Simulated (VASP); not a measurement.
# Ni in VASP: a series of runs, part 2 of 2

VASP 6.6.1. The steps go on from the part before.

### Step 4. Single point, HSE06, collinear spin, ferromagnetic start

This run uses another cell than the first one, of 11.20 Å³/atom.

Contents of POSCAR:

```
Ni
1.0
    2.4960355362      0.0000000000      0.0000000000
   -1.2480177681      2.1616301831      0.0000000000
    0.0000000000      0.0000000000      4.1526868216
Ni
2
Direct
    0.6666666667      0.3333333333      0.7500000000
    0.3333333333      0.6666666667      0.2500000000
```

Contents of INCAR.step1:

```
SYSTEM = Ni
ALGO = Normal
EDIFF = 1E-5
ENCUT = 520
GGA = PE
ISIF = 2
ISMEAR = -1
ISPIN = 2
KPAR = 4
LASPH = .TRUE.
LMAXMIX = 4
LORBIT = 11
LREAL = .FALSE.
LWAVE = .TRUE.
MAGMOM = 1 1
NBANDS = 21
NELM = 150
PREC = Accurate
SIGMA = 0.05
```

Contents of INCAR.step2:

```
SYSTEM = Ni
ALGO = Normal
EDIFF = 1E-6
ENCUT = 520
GGA = PE
HFSCREEN = 0.2079
ISIF = 2
ISMEAR = -1
ISPIN = 2
ISTART = 1
KPAR = 4
LASPH = .TRUE.
LCHARG = .TRUE.
LHFCALC = .TRUE.
LMAXMIX = 4
LORBIT = 11
LREAL = .FALSE.
LVHAR = .TRUE.
LWAVE = .FALSE.
MAGMOM = 1 1
NBANDS = 21
NELM = 150
PREC = Accurate
PRECFOCK = Normal
SIGMA = 0.05
```

Contents of KPOINTS:

```
k-points
0
G
  8 8 4
  0 0 0
```

Potentials or basis: VASP PAW PBE potentials, release 64 (Ni).

Command:

```sh
$ cat potpaw_PBE.64/Ni/POTCAR > POTCAR
$ cp INCAR.step1 INCAR
$ mpirun -np 4 vasp_std > vasp.out
$ cp INCAR.step2 INCAR
$ mpirun -np 4 vasp_std > vasp.out
```

OUTCAR:

```text
SYSTEM = Ni
   EDIFF = 1E-6
   ENCUT = 520
   GGA = PE
   HFSCREEN = 0.2079
   ISIF = 2
   ISMEAR = -1
   ISPIN = 2
   ISTART = 1
   LASPH = .TRUE.
   LHFCALC = .TRUE.
   LORBIT = 11
   LREAL = .FALSE.
   NELM = 150
   PREC = Accurate
   PRECFOCK = Normal

 ion  position               nearest neighbor table
   1  0.667  0.333  0.750-   2 2.53   2 2.53   2 2.53   2 2.53   2 2.53   2 2.53
   2  0.333  0.667  0.250-   1 2.53   1 2.53   1 2.53   1 2.53   1 2.53   1 2.53

  LATTYP: Found a hexagonal cell.
 ALAT       =     2.4960355362
 C/A-ratio  =     1.6637130207

  Lattice vectors:

 A1 = (   2.4960355362,   0.0000000000,   0.0000000000)
 A2 = (  -1.2480177681,   2.1616301831,   0.0000000000)
 A3 = (   0.0000000000,   0.0000000000,   4.1526868216)

Analysis of symmetry for initial positions (statically):
=====================================================================
 Subroutine PRICEL returns:
 Original cell was already a primitive cell.

 Routine SETGRP: Setting up the symmetry group for a
[... 788 lines left out ...]
      5       6.3940      1.00000
      6       6.3940      1.00000
[... 565 lines left out ...]
     20      31.9972      0.00000
     21      37.5343      0.00000

 [... further k-points ...]

------------------------ aborting loop because EDIFF is reached ----------------------------------------

  FORCE on cell =-STRESS in cart. coord.  units (eV):
  Direction    XX          YY          ZZ          XY          YZ          ZX
  --------------------------------------------------------------------------------------
  -------------------------------------------------------------------------------------
  Total        1.2640164      1.2640164      0.0096615      0.0000000      0.0000000     -0.0000000
  in kB       90.3861640     90.3861640      0.6908650      0.0000000      0.0000000     -0.0000000
  external PRESSURE =      60.4877310 kB  Pullay stress =       0.0000000 kB

 VOLUME and BASIS-vectors are now :
 -----------------------------------------------------------------------------
  energy-cutoff  :      520.00
  volume of cell :       22.41
      direct lattice vectors                 reciprocal lattice vectors
     2.496035536  0.000000000  0.000000000     0.400635322  0.231306911  0.000000000
    -1.248017768  2.161630183  0.000000000     0.000000000  0.462613822  0.000000000
     0.000000000  0.000000000  4.152686822     0.000000000  0.000000000  0.240807950

 POSITION                                       TOTAL-FORCE (eV/Angst)
 -----------------------------------------------------------------------------------
      1.24802      0.72054      3.11452        -0.000000     -0.000000     -0.000000
     -0.00000      1.44109      1.03817         0.000000      0.000000      0.000000
 -----------------------------------------------------------------------------------
    total drift:                                0.000000      0.000000      0.000000

  FREE ENERGIE OF THE ION-ELECTRON SYSTEM (eV)
  ---------------------------------------------------
  free  energy   TOTEN  =       -12.7862253107 eV

  energy  without entropy=      -12.7790476711  energy(sigma->0) =      -12.78263649

 total charge

# of ion       s       p       d       tot
------------------------------------------
    1        0.492   0.466   8.351   9.308
    2        0.492   0.466   8.351   9.308
--------------------------------------------------
tot          0.983   0.933  16.701  18.617

 magnetization (x)

# of ion       s       p       d       tot
------------------------------------------
    1       -0.021  -0.057   0.909   0.831
    2       -0.021  -0.057   0.909   0.831
--------------------------------------------------
tot         -0.042  -0.114   1.818   1.662
```

OUTCAR.step1:

```text
SYSTEM = Ni
   EDIFF = 1E-5
   ENCUT = 520
   GGA = PE
   ISIF = 2
   ISMEAR = -1
   ISPIN = 2
   LASPH = .TRUE.
   LORBIT = 11
   LREAL = .FALSE.
   NELM = 150
   PREC = Accurate

 ion  position               nearest neighbor table
[... 1404 lines left out ...]

# of ion       s       p       d       tot
------------------------------------------
    1        0.483   0.472   8.306   9.261
    2        0.483   0.472   8.306   9.261
--------------------------------------------------
tot          0.966   0.943  16.612  18.522

 magnetization (x)

# of ion       s       p       d       tot
------------------------------------------
    1       -0.006  -0.026   0.670   0.638
    2       -0.006  -0.026   0.670   0.638
--------------------------------------------------
tot         -0.011  -0.052   1.340   1.277
```

It took 62 min on 4 MPI ranks of Intel Xeon Platinum 8488C (Sapphire Rapids), shared host; peak memory 0.25 GiB.

Results:

| Item | Value |
| --- | --- |
| Free energy | -12.7862 eV |
| Pressure | 6.0 GPa |
| Net moment | 1.61 μB per cell |
| Site moments | Ni +0.83 μB |
| Valence electrons inside the program's atomic spheres | Ni 9.31 |

Stress tensor (GPa, compression positive):
```
9.04 0.00 0.00
0.00 9.04 0.00
0.00 0.00 0.07
```

Caveat: the k points lie up to 0.38 Å⁻¹ apart; the PAW data sets were made with another functional, which shifts forces and pressure a little.

### Step 5. Single point, PBEsol, collinear spin, ferromagnetic start

Contents of INCAR:

```
SYSTEM = Ni
PREC = Accurate
ENCUT = 690
EDIFF = 1E-6
ISMEAR = -1
SIGMA = 0.05
LREAL = .False.
LASPH = .True.
NELM = 200
ALGO = Normal
ISIF = 2
LWAVE = .False.
LCHARG = .False.
ISPIN = 2
MAGMOM = 1 1
LORBIT = 11
LMAXMIX = 4
GGA = PS
NBANDS = 29
GGA_COMPAT = .False.
```

Contents of KPOINTS:

```
regular mesh
0
Gamma
  10 10 6
  0 0 0
```

Contents of POSCAR:

```
Ni
1.0
    2.4480228978      0.0489604580      0.0000000000
   -1.1816104485      2.0955697896      0.0000000000
    0.0000000000      0.0000000000      4.0728075700
Ni
2
Direct
    0.6666666667      0.3333333333      0.7500000000
    0.3333333333      0.6666666667      0.2500000000
```

Potentials or basis: VASP PAW PBE potentials, release 64 (Ni_sv_GW).

Command:

```sh
$ cat potpaw_PBE.64/Ni_sv_GW/POTCAR > POTCAR
$ mpirun -np 1 vasp_std > vasp.out
```

It took 6.3 min on 1 thread of Intel Xeon Platinum 8259CL at 2.50GHz (Skylake/Cascade Lake), shared host; peak memory 0.4 GiB.

The run converged. Its results:

```yaml
Free_energy: -14.1021 eV
Pressure: -3.9 GPa
Largest_force: 0.077 eV/Å
Net_moment: 1.35 μB per cell
Site_moments: Ni +0.71 μB
Valence_electrons_inside_the_program's_atomic_spheres: Ni 16.37
```

Forces on the atoms (eV/Å):
```
Ni   0.077 -0.002  0.000
Ni  -0.077  0.002  0.000
```

Stress tensor (GPa, compression positive):
```
-2.78 -4.95  0.00
-4.95 -2.15  0.00
 0.00  0.00 -6.83
```

Levels at points of the mesh, in eV from the Fermi level:
Spin up:
| k point | band 16 | band 17 | band 18 | band 19 | band 20 | band 21 | band 22 | band 23 |
| --- | --- | --- | --- | --- | --- | --- | --- | --- |
| (0.00, 0.00, 0.00) | -1.72 | -1.67 | -0.77 | -0.73 | -0.72 | 5.48 | 22.52 | 24.61 |
| (0.50, 0.00, 0.00) | -0.66 | -0.56 | -0.53 | 1.00 | 2.84 | 8.98 | 9.51 | 12.16 |
| (0.00, 0.50, 0.00) | -0.64 | -0.58 | -0.52 | 1.15 | 3.09 | 9.28 | 9.82 | 12.41 |
| (0.50, 0.50, 0.00) | -0.60 | -0.60 | -0.48 | 1.29 | 3.33 | 9.58 | 10.13 | 12.67 |
| (0.00, 0.00, 0.50) | -2.33 | -1.08 | -1.08 | -1.02 | -1.02 | 14.04 | 14.04 | 23.33 |
| (0.50, 0.00, 0.50) | -1.12 | -0.58 | -0.58 | 1.13 | 1.13 | 6.59 | 6.59 | 18.89 |
| (0.00, 0.50, 0.50) | -1.08 | -0.56 | -0.56 | 1.34 | 1.34 | 6.93 | 6.93 | 18.56 |
| (0.50, 0.50, 0.50) | -1.04 | -0.53 | -0.53 | 1.57 | 1.57 | 7.26 | 7.26 | 17.70 |
Spin down:
```
           k point  band 13  band 14  band 15  band 16  band 17  band 18  band 19  band 20  band 21  band 22
(0.00, 0.00, 0.00)    -1.65    -1.56    -1.29    -1.03    -0.95    -0.74    -0.03     0.03     5.95    22.46
(0.50, 0.00, 0.00)    -1.92    -1.67    -1.62     0.16     0.21     0.29     1.56     3.28     9.14     9.66
(0.00, 0.50, 0.00)    -1.96    -1.73    -1.49     0.18     0.19     0.31     1.68     3.51     9.43     9.97
(0.50, 0.50, 0.00)    -1.97    -1.82    -1.37     0.15     0.24     0.37     1.80     3.74     9.72    10.28
(0.00, 0.00, 0.50)    -1.98    -1.98    -1.61    -1.61    -0.34    -0.34    -0.26    -0.26    14.23    14.23
(0.50, 0.00, 0.50)    -0.84    -0.84    -0.53    -0.53     0.24     0.24     1.37     1.37     6.96     6.96
(0.00, 0.50, 0.50)    -0.92    -0.92    -0.44    -0.44     0.27     0.27     1.55     1.55     7.29     7.29
(0.50, 0.50, 0.50)    -1.01    -1.01    -0.37    -0.37     0.32     0.32     1.75     1.75     7.62     7.62
```

Caveat: the cell stands under tension; the PAW data sets were made with another functional, which shifts forces and pressure a little.

### Step 6. Single point, r2SCAN, collinear spin, ferromagnetic start

Contents of POSCAR:

```
Ni
1.0
    2.4480228978      0.0000000000      0.0000000000
   -1.2240114489      2.1200500186      0.0000000000
    0.0000000000      0.0000000000      4.0728075700
Ni
2
Direct
    0.6666666667      0.3333333333      0.7500000000
    0.3333333333      0.6666666667      0.2500000000
```

Contents of INCAR.step1:

```
SYSTEM = Ni
PREC = Accurate
ENCUT = 760
ISMEAR = -1
SIGMA = 0.05
LREAL = .FALSE.
LASPH = .TRUE.
NELM = 200
ISPIN = 2
MAGMOM = 1 1
LMAXMIX = 4
NBANDS = 29
GGA = PE
ALGO = Normal
EDIFF = 1E-5
LWAVE = .TRUE.
LCHARG = .FALSE.
GGA_COMPAT = .FALSE.
```

Contents of INCAR.step2:

```
SYSTEM = Ni
PREC = Accurate
ENCUT = 760
EDIFF = 1E-6
ISMEAR = -1
SIGMA = 0.05
LREAL = .FALSE.
LASPH = .TRUE.
NELM = 200
ALGO = Normal
ISIF = 2
LWAVE = .FALSE.
LCHARG = .FALSE.
ISPIN = 2
MAGMOM = 1 1
LORBIT = 11
LMAXMIX = 4
METAGGA = R2SCAN
LMIXTAU = .TRUE.
NBANDS = 29
ISTART = 1
GGA_COMPAT = .FALSE.
```

Contents of KPOINTS:

```
Automatic mesh
0
G
  12 12 7
  0 0 0
```

Potentials or basis: VASP PAW PBE potentials, release 64 (Ni_sv_GW).

Command:

```sh
$ cat potpaw_PBE.64/Ni_sv_GW/POTCAR > POTCAR
$ cp INCAR.step1 INCAR
$ mpirun -np 1 vasp_std > vasp.out
$ cp INCAR.step2 INCAR
$ mpirun -np 1 vasp_std > vasp.out
```

It took 4.6 min on 1 thread of Intel Xeon 6975P-C (Granite Rapids), shared host; peak memory 0.28 GiB.

Results (log left out):

```yaml
Free_energy: -25.7311 eV
Pressure: -1.2 GPa
Net_moment: 1.49 μB per cell
Site_moments: Ni +0.81 μB
Valence_electrons_inside_the_program's_atomic_spheres: Ni 16.38
```

Stress tensor (GPa, compression positive):
```
-1.01  0.00  0.00
 0.00 -1.01  0.00
 0.00  0.00 -1.52
```

Levels at points of the mesh, in eV from the Fermi level:
Spin up:
```
           k point  band 15  band 16  band 17  band 18  band 19  band 20  band 21  band 22  band 23  band 24
(0.00, 0.00, 0.00)    -2.64    -2.01    -2.01    -1.06    -1.06    -0.76     5.53    23.64    26.00    26.07
(0.50, 0.00, 0.00)    -2.65    -1.07    -0.95    -0.90     0.91     3.02     9.59    10.24    12.70    13.84
```
Spin down:
```tsv
k point	band 14	band 15	band 16	band 17	band 18	band 19	band 20	band 21
(0.00, 0.00, 0.00)	-1.41	-1.41	-1.12	-1.12	-0.96	-0.12	-0.12	6.33
(0.50, 0.00, 0.00)	-1.96	-1.30	0.06	0.31	0.44	1.83	3.67	9.70
```

Caveat: the PAW data sets were made with another functional, which shifts forces and pressure a little.

### Step 7. Overview

```csv
level,potentials or basis,cell,k mesh,cutoff (eV),grid for exact exchange (PRECFOCK),share of exact exchange,screening parameter,gap on the mesh (eV),pressure (GPa),moment (μB)
B3LYP,"VASP PAW PBE potentials, release 64 (Ni)","a = 2.448, b = 2.448, c = 4.073 Å, angles 90.0, 90.0, 120.0°, 2 atoms",6 × 6 × 4,520,Normal,0.2,-,none,9.2,1.36
PBE+D3(BJ),"VASP PAW PBE potentials, release 64 (Ni_sv_GW)","a = 2.460, b = 2.460, c = 4.029 Å, angles 90.0, 90.0, 120.0°, 2 atoms",12 × 12 × 7,690,-,-,-,none,-1.1,1.30
HSE06,"VASP PAW PBE potentials, release 64 (Ni)","a = 2.496, b = 2.496, c = 4.153 Å, angles 90.0, 90.0, 120.0°, 2 atoms",8 × 8 × 4,520,Normal,0.25,0.2079 1/Å,none,6.0,1.61
PBEsol,"VASP PAW PBE potentials, release 64 (Ni_sv_GW)","a = 2.449, b = 2.406, c = 4.073 Å, angles 90.0, 90.0, 118.3°, 2 atoms",10 × 10 × 6,690,-,-,-,none,-3.9,1.35
r2SCAN,"VASP PAW PBE potentials, release 64 (Ni_sv_GW)","a = 2.448, b = 2.448, c = 4.073 Å, angles 90.0, 90.0, 120.0°, 2 atoms",12 × 12 × 7,760,-,-,-,none,-1.2,1.49
```

Alike in all rows: task single point; spin collinear, ferromagnetic start; smearing fermi-dirac 0.05 eV.

Caveats: some runs use coarse meshes; the PAW data sets were made with another functional, which shifts forces and pressure a little (at least some runs); the cell stands under tension (at least some runs).

Absolute energies hang on the potentials; compare differences alone.
